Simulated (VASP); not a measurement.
# Fe: single point with LDA

Fe:

```
Fe
1.0
     2.15238    0.00000    0.00000
     0.00000    2.15238    0.00000
     0.00000    0.00000    2.15238
Fe
1
Direct
  0.00000 0.00000 0.00000
```

This cell differs from its parent crystal: volume scaled by 0.92.

```json
{"Program": "VASP 6.6.1", "Task": "single point", "Functional": "LDA", "Potentials or basis": "VASP PAW LDA potentials, release 64 (Fe)", "Cutoff": "520 eV", "k mesh": "16 × 16 × 16", "Occupations": "fermi-dirac, width 0.1 eV", "Spin": "no spin polarisation"}
```

- Pressure: 24.0 GPa
- Band gap on the k mesh: zero (band 4 reaches 10.13 eV, above the bottom of band 5 at 6.56 eV)

Levels at points of the mesh, in eV from the Fermi level:
```tsv
k point	band 1	band 2	band 3	band 4	band 5	band 6	band 7	band 8	band 9
(0.00, 0.00, 0.00)	-9.17	-4.72	-4.72	1.22	1.22	1.22	22.76	22.76	22.76
(0.50, 0.00, 0.00)	-4.46	-3.91	-1.44	-0.81	-0.81	1.40	7.03	25.55	30.30
(0.50, 0.50, 0.00)	-6.11	-3.08	-0.38	-0.38	2.60	6.57	6.57	13.73	17.22
(0.50, 0.50, 0.50)	-4.40	-4.40	-4.40	2.71	2.71	13.28	15.62	15.62	15.62
```

Run time: 12 s on 1 thread of Intel Xeon 6975P-C, on a shared host, peak memory 0.12 GiB.

Caveat: the run has no spin polarisation. Spin polarisation is off, so any magnetic state and its effect on volume and gap are missing.
